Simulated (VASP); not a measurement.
# NbPO4 (F-43m) in VASP: further runs, part 2 of 2

VASP 6.6.1. The steps go on from the part before.

## (3) Single point, PBE, collinear spin, ferrimagnetic start

This run uses another cell than the first one, of 19.39 Å³/atom.

INCAR reads:

```
SYSTEM = NbPO4
PREC = Accurate
ENCUT = 520
EDIFF = 1E-6
ISMEAR = 0
SIGMA = 0.1
LREAL = .FALSE.
LASPH = .TRUE.
NELM = 150
ALGO = Normal
ISIF = 2
LWAVE = .FALSE.
LCHARG = .FALSE.
ISPIN = 2
MAGMOM = 0.04 1.55 -0.44 -0.44 -0.44 -0.44
LORBIT = 11
LMAXMIX = 4
GGA = PE
NBANDS = 34
```

KPOINTS reads:

```
Automatic mesh
0
G
  4 4 4
  0 0 0
```

POSCAR reads:

```
NbPO4
1.0
    0.0000000000      3.8746126322      3.8746126322
    3.8746126322      0.0000000000      3.8746126322
    3.8746126322      3.8746126322      0.0000000000
Nb P O
1 1 4
Direct
    0.0000000000      0.0000000000      0.0000000000
    0.5000000000      0.5000000000      0.5000000000
    0.5883436112      0.1372187963      0.1372187963
    0.1372187963      0.1372187963      0.1372187963
    0.1372187963      0.5883436112      0.1372187963
    0.1372187963      0.1372187963      0.5883436112
```

Potentials or basis: VASP PAW PBE potentials, release 64 (Nb_sv, P, O).

Started as:

```bash
$ cat potpaw_PBE.64/Nb_sv/POTCAR potpaw_PBE.64/P/POTCAR potpaw_PBE.64/O/POTCAR > POTCAR
$ mpirun -np 1 vasp_std > vasp.out
```

OUTCAR:

```text
SYSTEM = NbPO4
   PREC = Accurate
   ENCUT = 520
   EDIFF = 1E-6
   ISMEAR = 0
   LREAL = .FALSE.
   LASPH = .TRUE.
   NELM = 150
   ISIF = 2
   ISPIN = 2
   LORBIT = 11
   GGA = PE

 ion  position               nearest neighbor table
   1  0.000  0.000  0.000-   3 1.84   5 1.84   6 1.84   4 1.84
   2  0.500  0.500  0.500-
   3  0.588  0.137  0.137-   1 1.84
   4  0.137  0.137  0.137-   1 1.84
   5  0.137  0.588  0.137-   1 1.84
   6  0.137  0.137  0.588-   1 1.84

  LATTYP: Found a face centered cubic cell.
 ALAT       =     7.7492252644

  Lattice vectors:

 A1 = (   0.0000000000,   3.8746126322,   3.8746126322)
 A2 = (   3.8746126322,   0.0000000000,   3.8746126322)
 A3 = (   3.8746126322,   3.8746126322,   0.0000000000)

Analysis of symmetry for initial positions (statically):
=====================================================================
 Subroutine PRICEL returns:
 Original cell was already a primitive cell.

 Routine SETGRP: Setting up the symmetry group for a
 face centered cubic supercell.

 Subroutine GETGRP returns: Found 24 space group operations
 (whereof 24 operations were pure point group operations)
 out of a pool of 48 trial point group operations.

The static configuration has the point symmetry T_d .

Analysis of symmetry for dynamics (positions and initial velocities):
=====================================================================
 Subroutine PRICEL returns:
 Original cell was already a primitive cell.

 Routine SETGRP: Setting up the symmetry group for a
 face centered cubic supercell.

 Subroutine GETGRP returns: Found 24 space group operations
 (whereof 24 operations were pure point group operations)
 out of a pool of 48 trial point group operations.

The dynamic configuration has the point symmetry T_d .

[... 158 lines left out ...]
 fundamental gap:      0.0278422300
 Fermi energy:         0.2302189864

 spin component 1

 k-point     1 :       0.0000    0.0000    0.0000
  band No.  band energies     occupation
      1     -53.3135      1.00000
      2     -29.7611      1.00000
      3     -29.7611      1.00000
      4     -29.7611      1.00000
      5     -16.4145      1.00000
      6     -15.2223      1.00000
[... 277 lines left out ...]
     32      10.3724      0.00000
     33      10.7669      0.00000
 Fermi energy:         0.2302189864

 spin component 2

 k-point     1 :       0.0000    0.0000    0.0000
  band No.  band energies     occupation
      1     -53.3135      1.00000
      2     -29.7611      1.00000
      3     -29.7611      1.00000
      4     -29.7611      1.00000
      5     -16.4144      1.00000
      6     -15.2222      1.00000
[... 277 lines left out ...]
     32      10.3725      0.00000
     33      10.7669      0.00000
 [bands above 33 left out]

------------------------ aborting loop because EDIFF is reached ----------------------------------------

  FORCE on cell =-STRESS in cart. coord.  units (eV):
  Direction    XX          YY          ZZ          XY          YZ          ZX
  --------------------------------------------------------------------------------------
  -------------------------------------------------------------------------------------
  Total       -1.4130252     -1.4130252     -1.4130252      0.0000000      0.0000000     -0.0000000
  in kB      -19.4601252    -19.4601252    -19.4601252      0.0000000      0.0000000     -0.0000000
  external PRESSURE =     -19.4601252 kB  Pullay stress =       0.0000000 kB

 VOLUME and BASIS-vectors are now :
 -----------------------------------------------------------------------------
  energy-cutoff  :      520.00
  volume of cell :      116.34
      direct lattice vectors                 reciprocal lattice vectors
     0.000000000  3.874612632  3.874612632    -0.129045158  0.129045158  0.129045158
     3.874612632  0.000000000  3.874612632     0.129045158 -0.129045158  0.129045158
     3.874612632  3.874612632  0.000000000     0.129045158  0.129045158 -0.129045158

 POSITION                                       TOTAL-FORCE (eV/Angst)
 -----------------------------------------------------------------------------------
      0.00000      0.00000      0.00000         0.000000      0.000000     -0.000000
      3.87461      3.87461      3.87461         0.000000      0.000000     -0.000000
      1.06334      2.81127      2.81127         0.033077     -0.033077     -0.033077
      1.06334      1.06334      1.06334         0.033077      0.033077      0.033077
      2.81127      1.06334      2.81127        -0.033077      0.033077     -0.033077
      2.81127      2.81127      1.06334        -0.033077     -0.033077      0.033077
 -----------------------------------------------------------------------------------
    total drift:                               -0.000001     -0.000001     -0.000001

  FREE ENERGIE OF THE ION-ELECTRON SYSTEM (eV)
  ---------------------------------------------------
  free  energy   TOTEN  =       -36.3801941593 eV

  energy  without entropy=      -36.3258975217  energy(sigma->0) =      -36.35304584

 total charge

# of ion       s       p       d       tot
------------------------------------------
    1        2.248   6.091   2.556  10.895
    2        1.218   0.910   0.000   2.128
    3        1.612   3.265   0.000   4.877
    4        1.612   3.265   0.000   4.877
    5        1.612   3.265   0.000   4.877
    6        1.612   3.265   0.000   4.877
--------------------------------------------------
tot          9.915  20.060   2.556  32.531

 magnetization (x)

# of ion       s       p       d       tot
------------------------------------------
    1        0.000   0.000  -0.000   0.000
    2        0.000   0.000   0.000   0.000
    3        0.000   0.000   0.000   0.000
    4        0.000   0.000   0.000   0.000
    5        0.000   0.000   0.000   0.000
    6        0.000   0.000   0.000   0.000
--------------------------------------------------
tot          0.000   0.000  -0.000   0.000
```

OSZICAR:

```text
N       E                     dE             d eps       ncg     rms          rms(c)
DAV:   1     0.320694582828E+03    0.32069E+03   -0.20619E+04  1088   0.112E+03
DAV:   2    -0.215183725016E+02   -0.34221E+03   -0.32259E+03  1416   0.334E+02
[... 16 lines left out ...]
DAV:  19    -0.363803514132E+02    0.52853E-03   -0.61493E-03  1218   0.143E-01    0.189E-01
DAV:  20    -0.363801799919E+02    0.17142E-03   -0.14731E-03  1160   0.885E-02    0.277E-02
DAV:  21    -0.363801978036E+02   -0.17812E-04   -0.61093E-05  1226   0.303E-02    0.168E-02
DAV:  22    -0.363801994469E+02   -0.16433E-05   -0.49780E-05  1236   0.141E-02    0.261E-02
DAV:  23    -0.363801945359E+02    0.49110E-05   -0.17753E-05  1058   0.775E-03    0.740E-03
DAV:  24    -0.363801941593E+02    0.37658E-06   -0.21385E-06   900   0.376E-03
   1 F= -.36380194E+02 E0= -.36353046E+02  d E =-.542966E-01  mag=     0.0001
```

stdout:

```text
POSCAR found type information on POSCAR NbP O
 POSCAR found :  3 types and       6 ions
 scaLAPACK will be used
 LDA part: xc-table for (Slater+PW92), standard interpolation
 POSCAR, INCAR and KPOINTS ok, starting setup
 FFT: planning ... GRIDC
 FFT: planning ... GRID_SOFT
 FFT: planning ... GRID
 WAVECAR not read
 entering main loop
```

It took 3.1 min on 1 thread of Intel Xeon Platinum 8488C (Sapphire Rapids), shared host; peak memory 0.34 GiB.

Results:

```
Free energy                                           : -36.3802 eV
Pressure                                              : -1.9 GPa
Largest force                                         : 0.057 eV/Å
Net moment                                            : 0.00 μB per cell
Valence electrons inside the program's atomic spheres : Nb 10.89; P 2.13; O 4.88
```

Forces in eV/Å, atoms in the order of the input:
```
Nb   0.000  0.000  0.000
P    0.000  0.000  0.000
O    0.033 -0.033 -0.033
O    0.033  0.033  0.033
O   -0.033  0.033 -0.033
O   -0.033 -0.033  0.033
```
